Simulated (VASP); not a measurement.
# TeW2Se3 (an interface model) in VASP: single point with PBEsol+D4

Aim: the single point of TeW2Se3 (an interface model) with PBEsol+D4.

All numbers are computed with VASP 6.6.1; they aren't measurements. Logs are shortened: lines on timing, memory, paths and dates and some standing lists are left out, and cuts for length are marked.

## 1. The cell of the first run

The cell holds layers of an interface, 6 atoms: a = 3.303 Å, b = 3.303 Å, c = 25.040 Å, α = 90.00°, β = 90.00°, γ = 120.00°.

## 2. Single point, PBEsol+D4

INCAR

```
ALGO = Normal ; DIPOL = 0.5 0.5 0.498
EDIFF = 1E-6 ; ENCUT = 400
GGA = PS ; GGA_COMPAT = F
IDIPOL = 3 ; ISIF = 2
ISMEAR = 0 ; IVDW = 13
LASPH = T ; LCHARG = F
LDIPOL = T ; LREAL = F
LWAVE = F ; NBANDS = 35
NELM = 120 ; NELMDL = -8
PREC = Accurate ; SIGMA = 0.04
```

KPOINTS

```
k-points
0
Gamma
  12 12 1
```

POSCAR

```
TeW2Se3
1.0
    3.3033699447      0.0000000000      0.0000000000
   -1.6516849724      2.8608022902      0.0000000000
    0.0000000000      0.0000000000     25.0400000000
Se W Te
3 2 1
Direct
    0.6666666667      0.3333333333      0.2921362305
    0.6666666667      0.3333333333      0.4245221459
    0.6666666667      0.3333333333      0.5692661375
    0.3333333333      0.6666666667      0.3583385111
    0.3333333333      0.6666666667      0.6349670551
    0.6666666667      0.3333333333      0.7107858943
```

Potentials or basis: VASP PAW PBE potentials, release 64 (Se, W_sv, Te).

On the command line:

```bash
> cat potpaw_PBE.64/Se/POTCAR potpaw_PBE.64/W_sv/POTCAR potpaw_PBE.64/Te/POTCAR > POTCAR
> mpirun -np 1 vasp_std > vasp.out
```

OUTCAR:

```text
EDIFF = 1E-6
   ENCUT = 400
   GGA = PS
   ISIF = 2
   ISMEAR = 0
   IVDW = 13
   LASPH = T
   LREAL = F
   NELM = 120
   NELMDL = -8
   PREC = Accurate

 ion  position               nearest neighbor table
   1  0.667  0.333  0.292-   4 2.53   4 2.53   4 2.53
   2  0.667  0.333  0.425-   4 2.53   4 2.53   4 2.53
   3  0.667  0.333  0.569-   5 2.52   5 2.52   5 2.52
   4  0.333  0.667  0.358-   2 2.53   2 2.53   2 2.53   1 2.53   1 2.53   1 2.53
   5  0.333  0.667  0.635-   3 2.52   3 2.52   3 2.52   6 2.69   6 2.69   6 2.69
   6  0.667  0.333  0.711-   5 2.69   5 2.69   5 2.69

  LATTYP: Found a hexagonal cell.
 ALAT       =     3.3033699447
 C/A-ratio  =     7.5801379861

  Lattice vectors:

 A1 = (   3.3033699447,   0.0000000000,   0.0000000000)
 A2 = (  -1.6516849724,   2.8608022902,   0.0000000000)
 A3 = (   0.0000000000,   0.0000000000,  25.0400000000)

Analysis of symmetry for initial positions (statically):
=====================================================================
 Subroutine PRICEL returns:
 Original cell was already a primitive cell.

 Routine SETGRP: Setting up the symmetry group for a
 hexagonal supercell.

 Subroutine GETGRP returns: Found  6 space group operations
 (whereof  6 operations were pure point group operations)
 out of a pool of 24 trial point group operations.

The static configuration has the point symmetry C_3v.

Analysis of symmetry for dynamics (positions and initial velocities):
=====================================================================
 Subroutine PRICEL returns:
 Original cell was already a primitive cell.

 Routine SETGRP: Setting up the symmetry group for a
 hexagonal supercell.

 Subroutine GETGRP returns: Found  6 space group operations
 (whereof  6 operations were pure point group operations)
 out of a pool of 24 trial point group operations.

The dynamic configuration has the point symmetry C_3v.

 Subroutine INISYM returns: Found  6 space group operations
 (whereof  6 operations are pure point group operations),
 and found     1 'primitive' translations

----------------------------------------------------------------------------------------

                                     Primitive cell

  volume of cell :     236.6352

  direct lattice vectors                    reciprocal lattice vectors
     3.303369945  0.000000000  0.000000000     0.302721166  0.174776146  0.000000000
[... 98 lines left out ...]
   PSTRESS=    0.0 pullay stress
   NELECT =      52.0000    total number of electrons
   NUPDOWN=      -1.0000    fix difference up-down
   EMIN   =  10.00;   EMAX   =-10.00  energy-range for DOS
   EFERMI =   0.00;   METHOD = LEGACY
   ISMEAR =     0;   SIGMA  =   0.04  broadening in eV -4-tet -1-fermi 0-gaus
   EFERMI_NEDOS =   21; number of points for ismear=-14 and -15
   IALGO  =     38    algorithm
   IMIX   =      4    mixing-type and parameters
     AMIX     =   0.40;   BMIX     =  1.00
     AMIX_MAG =   1.60;   BMIX_MAG =  1.00
  volume/ion in A,a.u.               =      39.44       266.15
  Fermi-wavevector in a.u.,A,eV,Ry     =   0.987907  1.866874 13.278751  0.975961
  Thomas-Fermi vector in A             =   2.119395
   LORBIT       =      0    0 simple, 1 ext, 2 COOP (PROOUT), +10 PAW based schemes
   GGA     = PS    functional components
   LHFCALC =     F    Hartree Fock is set to
   AEXX    =    0.0000 exact exchange contribution
   IVDW    =    13    specifies the selected vdW correction
   LEPSILON=     F    determine dielectric tensor
   LRPA    =     F    only Hartree local field effects (RPA)
 non-spin polarized calculation
 Gauss-broadening in eV      SIGMA  =   0.04
  energy-cutoff  :      400.00
  volume of cell :      236.64
 maximum number of plane-waves:      4353
 NGX is ok and might be reduce to    24
   NGX = 11   NGY = 11   NGZ = 81

 dipolmoment           0.000000      0.000000      0.000005 electrons x Angstroem

 number of electron      51.9999994 magnetization

 dipolmoment           0.000000      0.000000     -0.035178 electrons x Angstroem

 Free energy of the ion-electron system (eV)
  ---------------------------------------------------
  ext. energy  EPLUGINS =         0.00000000
  ---------------------------------------------------
  free energy    TOTEN  =       -45.21225017 eV

  energy without entropy =      -45.21225017  energy(sigma->0) =      -45.21225017

 E-fermi :   1.6562     XC(G=0):  -6.2701

 val. band max:        1.2727248650   @ k =   0.0000   0.0000   0.0000
 cond. band min:       2.5661165808   @ k =   0.1667   0.1667   0.0000
 fundamental gap:      1.2933917158
 Fermi energy:         1.6561707528

 k-point     1 :       0.0000    0.0000    0.0000
  band No.  band energies     occupation
      1     -72.7167      2.00000
      2     -72.5405      2.00000
      3     -36.9607      2.00000
      4     -36.8557      2.00000
      5     -36.8423      2.00000
      6     -36.8423      2.00000
[... 711 lines left out ...]
     34       6.1819      0.00000
     35       6.5586      0.00000

------------------------ aborting loop because EDIFF is reached ----------------------------------------

 vacuum level on the upper side and lower side of the slab       (xc-potential included)        -0.405         0.197

  DFT-D4 for vdW energy calculation

  Edisp (eV):   -1.44563

  FORCE on cell =-STRESS in cart. coord.  units (eV):
  Direction    XX          YY          ZZ          XY          YZ          ZX
  --------------------------------------------------------------------------------------
  -------------------------------------------------------------------------------------
  Total       0.09691     0.09691     0.30994    -0.00000    -0.00000    -0.00000
  in kB       0.65614     0.65614     2.09849    -0.00000    -0.00000    -0.00000
  external pressure =        1.14 kB  Pullay stress =        0.00 kB

 VOLUME and BASIS-vectors are now :
 -----------------------------------------------------------------------------
  energy-cutoff  :      400.00
  volume of cell :      236.64
      direct lattice vectors                 reciprocal lattice vectors
     3.303369945  0.000000000  0.000000000     0.302721166  0.174776146  0.000000000
    -1.651684972  2.860802290  0.000000000     0.000000000  0.349552293  0.000000000
     0.000000000  0.000000000 25.040000000     0.000000000  0.000000000  0.039936102

 POSITION                                       TOTAL-FORCE (eV/Angst)
 -----------------------------------------------------------------------------------
      1.65168      0.95360      7.31509        -0.000000     -0.000000     -0.059252
      1.65168      0.95360     10.63003        -0.000000      0.000000      0.056270
      1.65168      0.95360     14.25442        -0.000000      0.000000     -0.054117
     -0.00000      1.90720      8.97280         0.000000     -0.000000     -0.001464
     -0.00000      1.90720     15.89958        -0.000000      0.000000      0.017465
      1.65168      0.95360     17.79808         0.000000      0.000000      0.041098
 -----------------------------------------------------------------------------------
    total drift:                                0.000000     -0.000001      0.000992

  FREE ENERGIE OF THE ION-ELECTRON SYSTEM (eV)
  ---------------------------------------------------
  free  energy   TOTEN  =       -46.6578851097 eV

  energy  without entropy=      -46.6578851097  energy(sigma->0) =      -46.65788511

 vacuum level on the upper side and lower side of the slab         5.758         6.374
```

OSZICAR:

```text
N       E                     dE             d eps       ncg     rms          rms(c)
DAV:   1     0.395225361032E+03    0.39523E+03   -0.24556E+04  1626   0.106E+03
DAV:   2    -0.189855850318E+02   -0.41421E+03   -0.40191E+03  1646   0.294E+02
DAV:   3    -0.462147405048E+02   -0.27229E+02   -0.26900E+02  1676   0.730E+01
[... 18 lines left out ...]
DAV:  22    -0.452121905604E+02   -0.30247E-04   -0.53857E-06  1327   0.840E-03    0.507E-03
DAV:  23    -0.452122115747E+02   -0.21014E-04   -0.88557E-07  1215   0.331E-03    0.359E-03
DAV:  24    -0.452122371397E+02   -0.25565E-04   -0.84239E-07  1142   0.237E-03    0.574E-04
DAV:  25    -0.452122452402E+02   -0.81005E-05   -0.20003E-07  1060   0.116E-03    0.609E-04
DAV:  26    -0.452122498636E+02   -0.46234E-05   -0.31340E-07  1031   0.130E-03    0.702E-04
DAV:  27    -0.452122501698E+02   -0.30616E-06   -0.23293E-08   834   0.540E-04
   1 F= -.46657885E+02 E0= -.46657885E+02  d E =-.193204E-43
```

stdout:

```text
POSCAR found type information on POSCAR SeW Te
 POSCAR found :  3 types and       6 ions
 scaLAPACK will be used
 -----------------------------------------------------------------------------
|                                                                             |
|                                                                             |
|     You enforced a specific xc type in the INCAR file but a different       |
|     I HOPE YOU KNOW WHAT YOU ARE DOING!                                     |
|                                                                             |
 -----------------------------------------------------------------------------

 LDA part: xc-table for (Slater+PW92), standard interpolation
 POSCAR, INCAR and KPOINTS ok, starting setup
 FFT: planning ... GRIDC
 FFT: planning ... GRID_SOFT
 FFT: planning ... GRID
 WAVECAR not read
 entering main loop
```

Run time: 3.8 min. Hardware: 1 thread of Intel Xeon (Emerald Rapids), shared host; peak memory 0.36 GiB.

What came out:

```yaml
Free_energy: -46.6579 eV
Largest_force: 0.059 eV/Å
Band_gap_on_the_k_mesh: 1.29 eV (least direct gap 1.55 eV)
Dispersion_energy_per_atom: -0.241 eV
```

Forces on the atoms (eV/Å):
```
Se   0.000  0.000 -0.059
Se   0.000  0.000  0.056
Se   0.000  0.000 -0.054
W    0.000  0.000 -0.001
W    0.000  0.000  0.017
Te   0.000  0.000  0.041
```

Levels at points of the mesh, in eV from the valence-band top:
```
           k point  band 22  band 23  band 24  band 25  band 26  band 27  band 28  band 29  band 30  band 31
(0.00, 0.00, 0.00)    -1.29    -0.69    -0.68    -0.68     0.00     2.95     2.95     3.10     3.10     3.20
(0.50, 0.00, 0.00)    -1.99    -1.15    -0.97    -0.88    -0.34     2.23     2.38     2.48     2.76     3.44
```

Caveat: the PAW data sets were made with another functional, which shifts forces and pressure a little; spin-orbit coupling is left out, which moves the levels of the heavy elements.
